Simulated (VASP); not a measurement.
A run of VASP 6.6.1 is set up as follows.

File INCAR:

```
ALGO = Normal
EDIFF = 1E-6
ENCUT = 520
GGA = PE
GGA_COMPAT = False
ISIF = 2
ISMEAR = -1
LASPH = True
LCHARG = False
LREAL = Auto
LWAVE = False
NBANDS = 166
NELECT = 288.0
NELM = 120
PREC = Accurate
SIGMA = 0.01
```

Contents of KPOINTS:

```
Automatic mesh
0
Gamma
  2 2 2
  0.5 0.5 0.5
```

POSCAR

```
Ga16HN16
1.0
    6.4372426918      0.0000000000      0.0000000000
   -3.2186213459      5.5748157015      0.0000000000
    0.0000000000      0.0000000000     10.4870679887
Ga N H
16 16 1
Direct
    0.3337491790      0.1496513433      0.2568583315
    0.1594895390      0.3236716806      0.5009088889
    0.3327265409      0.1505180823      0.7431618011
    0.1568453610      0.3256298476      0.9358730281
    0.3333220238      0.6642217332      0.2554133041
    0.1568383636      0.8220411593      0.4995720144
    0.3340751960      0.6669516722      0.7423827626
    0.1573841616      0.8242695198      1.0008850344
    0.8195675714      0.1502716633      0.2551652158
    0.6611729642      0.3263756560      0.4994882417
    0.8158932544      0.1487108691      0.7422787285
    0.6590340794      0.3257092757      1.0008931263
    0.8287703599      0.6546610417      0.2500919285
    0.6611167300      0.8222583701      0.4989066697
    0.8280861797      0.6549742940      0.7510435687
    0.6602586828      0.8223233953      1.0010780309
    0.3270639056      0.1560957236      0.4430659076
    0.1624356901      0.3217239853      0.2132840334
    0.3282515378      0.1553042023      0.9354937810
    0.1604637686      0.3226149416      0.6948796912
    0.3271643503      0.6576756132      0.4423930984
    0.1624648258      0.8224733416      0.1891257455
    0.3308785065      0.6667706496      0.9346779281
    0.1575005792      0.8206329168      0.6871649704
    0.8258219381      0.1563886081      0.4422328216
    0.6611292880      0.3210286663      0.1891274602
    0.8158066819      0.1515967705      0.9345052334
    0.6626559486      0.3257208012      0.6870831695
    0.8267776430      0.6566032928      0.4376109251
    0.6614520382      0.8220537599      0.1895629833
    0.8262555233      0.6569364127      0.9392626603
    0.6630895285      0.8197442079      0.6866493889
    0.1683025885      0.3174603338      0.1165466877
```

Potentials or basis: VASP PAW PBE potentials, release 64 (Ga_d, N, H).

The run is started by

```bash
$ cat potpaw_PBE.64/Ga_d/POTCAR potpaw_PBE.64/N/POTCAR potpaw_PBE.64/H/POTCAR > POTCAR
$ mpirun -np 1 vasp_std > vasp.out
```

Problem. Predict the largest force.

Solution. 0.164 eV/Å.

Forces in eV/Å, atoms in the order of the input:
```
Ga  -0.064  0.043  0.045
Ga   0.058 -0.021  0.024
Ga  -0.046  0.030  0.063
Ga   0.020 -0.008 -0.015
Ga  -0.072  0.015  0.059
Ga   0.068 -0.022  0.061
Ga  -0.075  0.017  0.067
Ga   0.065 -0.034  0.062
Ga  -0.045  0.059  0.062
Ga   0.052 -0.039  0.059
Ga  -0.046  0.067  0.067
Ga   0.065 -0.026  0.060
Ga  -0.053  0.034  0.059
Ga   0.055 -0.028  0.065
Ga  -0.044  0.033  0.055
Ga   0.042 -0.018  0.072
N    0.008 -0.001 -0.008
N    0.035 -0.039  0.051
N   -0.012 -0.014 -0.100
N    0.006 -0.011  0.045
N   -0.023 -0.010 -0.054
N    0.014  0.005 -0.049
N   -0.052 -0.127 -0.088
N    0.011  0.028 -0.068
N   -0.007  0.004 -0.052
N   -0.005 -0.021 -0.051
N    0.082  0.119 -0.078
N   -0.024 -0.033 -0.068
N   -0.004 -0.003 -0.076
N   -0.009  0.003 -0.133
N    0.005 -0.008 -0.020
N   -0.009  0.008 -0.102
H    0.005 -0.001 -0.017
```

Caveat: the k points lie up to 0.56 Å⁻¹ apart; the cell carries a net charge on a neutralising background, which shifts energy and pressure.

The PBE single point behind this (33 atoms in its input) needed 54 min (wall time) on one MPI rank of Intel Xeon 8259CL. The host was shared with other jobs.
